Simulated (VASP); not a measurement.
# Sn (P6_3/mmc) in VASP: further runs, part 2 of 2

VASP 6.6.1. The steps go on from the part before.

## 4. Single point, PBEsol

This run uses another cell than the first one, of 12.52 Å³/atom.

INCAR

```
ALGO     = Normal         # electronic algorithm
EDIFF    = 1E-6           # SCF threshold, eV
ENCUT    = 520            # plane-wave cutoff, eV
GGA      = PS             # functional
ISIF     = 2              # what is computed and relaxed
ISMEAR   = 0              # smearing method
LASPH    = T              # aspherical terms in the spheres
LCHARG   = F              # write CHGCAR
LREAL    = F              # projectors in reciprocal space
LWAVE    = F              # write WAVECAR
NBANDS   = 21             # bands
NELM     = 60             # most SCF steps
PREC     = Accurate       # precision mode
SIGMA    = 0.1            # smearing width, eV
```

KPOINTS

```
k-points
0
Gamma
  6 6 4
```

POSCAR

```
Sn
1.0
    2.6339095860      0.0000000000      0.0000000000
   -1.3169547930      2.2810326128      0.0000000000
    0.0000000000      0.0000000000      4.1691170157
Sn
2
Direct
    0.3333333333      0.6666666667      0.2500000000
    0.6666666667      0.3333333333      0.7500000000
```

Potentials or basis: VASP PAW PBE potentials, release 64 (Sn_d).

Launch:

```bash
cat potpaw_PBE.64/Sn_d/POTCAR > POTCAR
mpirun -np 1 vasp_std > vasp.out
```

OUTCAR:

```text
EDIFF = 1E-6
   ENCUT = 520
   GGA = PS
   ISIF = 2
   ISMEAR = 0
   LASPH = T
   LREAL = F
   NELM = 60
   PREC = Accurate

 ion  position               nearest neighbor table
   1  0.333  0.667  0.250-   2 2.58   2 2.58   2 2.58   2 2.58   2 2.58   2 2.58   2 3.69   2 3.69
                             2 3.69   2 3.69   2 3.69   2 3.69
   2  0.667  0.333  0.750-   1 2.58   1 2.58   1 2.58   1 2.58   1 2.58   1 2.58   1 3.69   1 3.69
                             1 3.69   1 3.69   1 3.69   1 3.69

  LATTYP: Found a hexagonal cell.
 ALAT       =     2.6339095860
 C/A-ratio  =     1.5828626153

  Lattice vectors:

 A1 = (   2.6339095860,   0.0000000000,   0.0000000000)
 A2 = (  -1.3169547930,   2.2810326128,   0.0000000000)
 A3 = (   0.0000000000,   0.0000000000,   4.1691170157)

Analysis of symmetry for initial positions (statically):
=====================================================================
 Subroutine PRICEL returns:
 Original cell was already a primitive cell.

 Routine SETGRP: Setting up the symmetry group for a
 hexagonal supercell.

 Subroutine GETGRP returns: Found 24 space group operations
 (whereof 12 operations were pure point group operations)
[... 159 lines left out ...]
  free energy    TOTEN  =         1.75013905 eV

  energy without entropy =        1.75546603  energy(sigma->0) =        1.75280254

 E-fermi :  22.4034     XC(G=0): -14.7275

 val. band max:       22.4018052357   @ k =   0.3333   0.3333   0.0000
 cond. band min:      22.4460276608   @ k =   0.1667   0.1667   0.2500
 fundamental gap:      0.0442224251
 Fermi energy:        22.4033696668

 k-point     1 :       0.0000    0.0000    0.0000
  band No.  band energies     occupation
      1      -2.0852      2.00000
      2      -1.4383      2.00000
      3      -1.3979      2.00000
      4      -1.3979      2.00000
      5      -1.2416      2.00000
      6      -1.2416      2.00000
[... 493 lines left out ...]
     20      33.7541      0.00000
     21      36.3846      0.00000

------------------------ aborting loop because EDIFF is reached ----------------------------------------

  FORCE on cell =-STRESS in cart. coord.  units (eV):
  Direction    XX          YY          ZZ          XY          YZ          ZX
  --------------------------------------------------------------------------------------
  -------------------------------------------------------------------------------------
  Total       36.6206764     36.6206764     41.0365122      0.0000000      0.0000000      0.0000000
  in kB     2342.3969945   2342.3969947   2624.8505541      0.0000000      0.0000000      0.0000000
  external PRESSURE =    2436.5481811 kB  Pullay stress =       0.0000000 kB

 VOLUME and BASIS-vectors are now :
 -----------------------------------------------------------------------------
  energy-cutoff  :      520.00
  volume of cell :       25.05
      direct lattice vectors                 reciprocal lattice vectors
     2.633909586  0.000000000  0.000000000     0.379663754  0.219198970  0.000000000
    -1.316954793  2.281032613  0.000000000     0.000000000  0.438397941  0.000000000
     0.000000000  0.000000000  4.169117016     0.000000000  0.000000000  0.239858943

 POSITION                                       TOTAL-FORCE (eV/Angst)
 -----------------------------------------------------------------------------------
     -0.00000      1.52069      1.04228        -0.000000      0.000000     -0.000000
      1.31695      0.76034      3.12684         0.000000     -0.000000      0.000000
 -----------------------------------------------------------------------------------
    total drift:                               -0.000000      0.000000      0.000000

  FREE ENERGIE OF THE ION-ELECTRON SYSTEM (eV)
  ---------------------------------------------------
  free  energy   TOTEN  =         1.7501390528 eV

  energy  without entropy=        1.7554660291  energy(sigma->0) =        1.75280254
```

OSZICAR:

```text
N       E                     dE             d eps       ncg     rms          rms(c)
DAV:   1     0.207147315864E+03    0.20715E+03   -0.13992E+04  1004   0.267E+03
DAV:   2     0.181276740454E+02   -0.18902E+03   -0.18350E+03   897   0.461E+02
DAV:   3     0.154568869356E+01   -0.16582E+02   -0.16398E+02   957   0.124E+02
DAV:   4     0.120596191705E+01   -0.33973E+00   -0.33939E+00  1030   0.181E+01
DAV:   5     0.119672750277E+01   -0.92344E-02   -0.92340E-02  1072   0.290E+00    0.846E+00
DAV:   6     0.154916570090E+01    0.35244E+00   -0.78402E-02  1284   0.619E+00    0.468E+00
DAV:   7     0.174623247728E+01    0.19707E+00   -0.80781E-02  1319   0.541E+00    0.152E-01
DAV:   8     0.174964235236E+01    0.34099E-02   -0.71137E-03  1289   0.125E+00    0.765E-02
DAV:   9     0.175005985099E+01    0.41750E-03   -0.42531E-04  1361   0.260E-01    0.819E-02
DAV:  10     0.175013892634E+01    0.79075E-04   -0.29008E-05  1175   0.995E-02    0.337E-03
DAV:  11     0.175013905283E+01    0.12649E-06   -0.55754E-07   751   0.729E-03
   1 F= 0.17501391E+01 E0= 0.17528025E+01  d E =-.532698E-02
```

Wall time 8.6 s (1 thread of Intel Xeon 8259CL, shared host); peak memory 0.14 GiB.

What came out:

* Free energy: 1.7501 eV
* Pressure: 243.7 GPa
* Band gap on the k mesh: zero (bands 14 and 15 overlap by 13.90 eV)

Caveat: the k points lie up to 0.46 Å⁻¹ apart, too coarse for converged energies and pressures of a metal; the PAW data sets were made with another functional, which shifts forces and pressure a little; spin-orbit coupling is left out, which moves the levels of the heavy elements.

## 5. Single point, PBEsol

This run uses another cell than the first one, of 26.18 Å³/atom.

INCAR

```
ALGO = Normal
EDIFF = 1E-6
ENCUT = 520
GGA = PS
ISIF = 2
ISMEAR = 0
LASPH = T
LCHARG = F
LREAL = F
LWAVE = F
NBANDS = 21
NELM = 100
PREC = Accurate
SIGMA = 0.1
```

KPOINTS

```
k-points
0
Gamma
  12 12 6
```

POSCAR

```
Sn
1.0
    3.3549798467      0.0000000000      0.0000000000
   -1.6774899233      2.9054977764      0.0000000000
    0.0000000000      0.0000000000      5.3716859170
Sn
2
Direct
    0.3333333333      0.6666666667      0.2500000000
    0.6666666667      0.3333333333      0.7500000000
```

Launch:

```bash
cat potpaw_PBE.64/Sn_d/POTCAR > POTCAR
mpirun -np 1 vasp_std > vasp.out
```

Run time: 62 s. Hardware: 1 thread of Intel Xeon 8259CL, shared host; peak memory 0.22 GiB.

Results (log left out):

```yaml
Free_energy: -8.4903 eV
Pressure: 0.0 GPa
Band_gap_on_the_k_mesh: zero (bands 14 and 15 overlap by 8.40 eV)
```

Stress tensor (GPa, compression positive):
```
-0.15  0.00  0.00
 0.00 -0.15  0.00
 0.00  0.00  0.38
```

Levels at points of the mesh, in eV from the Fermi level:
```
           k point  band 11  band 12  band 13  band 14  band 15  band 16  band 17  band 18
(0.00, 0.00, 0.00)   -11.26    -6.49    -4.61     5.84     5.84     7.73     7.73     8.69
(0.50, 0.00, 0.00)    -7.15    -5.99    -2.06    -1.20    -0.71     1.39     2.10     5.73
(0.00, 0.00, 0.50)    -9.89    -9.89     1.47     1.47     6.83     6.83     6.83     6.83
(0.50, 0.00, 0.50)    -5.98    -5.98    -4.08    -4.08     3.56     3.56     4.24     4.24
```

Caveat: the PAW data sets were made with another functional, which shifts forces and pressure a little; spin-orbit coupling is left out, which moves the levels of the heavy elements.

## 6. Summary

```tsv
task	cell	k mesh	cutoff (eV)	gap on the mesh (eV)	pressure (GPa)
single point	a = 3.342, b = 3.342, c = 5.427 Å, angles 90.0, 90.0, 120.0°, 2 atoms	12 × 12 × 8	520	none	-0.1
relaxation of cell and atoms	relaxed from a = 2.634, b = 2.634, c = 4.169 Å, angles 90.0, 90.0, 120.0°, 2 atoms	12 × 12 × 6	600	none	0.0
single point	a = 2.634, b = 2.634, c = 4.169 Å, angles 90.0, 90.0, 120.0°, 2 atoms	6 × 6 × 4	520	none	243.7
single point	a = 3.355, b = 3.355, c = 5.372 Å, angles 90.0, 90.0, 120.0°, 2 atoms	12 × 12 × 6	520	none	0.0
```

Alike in all rows: level PBEsol; potentials or basis VASP PAW PBE potentials, release 64 (Sn_d); no spin polarisation; smearing gaussian 0.1 eV.

Caveats: some runs use coarse meshes; the PAW data sets were made with another functional, which shifts forces and pressure a little; spin-orbit coupling is left out, which moves the levels of the heavy elements; the volume moved by over 15 % at a fixed basis, so the end points are rough (at least some runs).

Absolute energies hang on the potentials; compare differences alone.
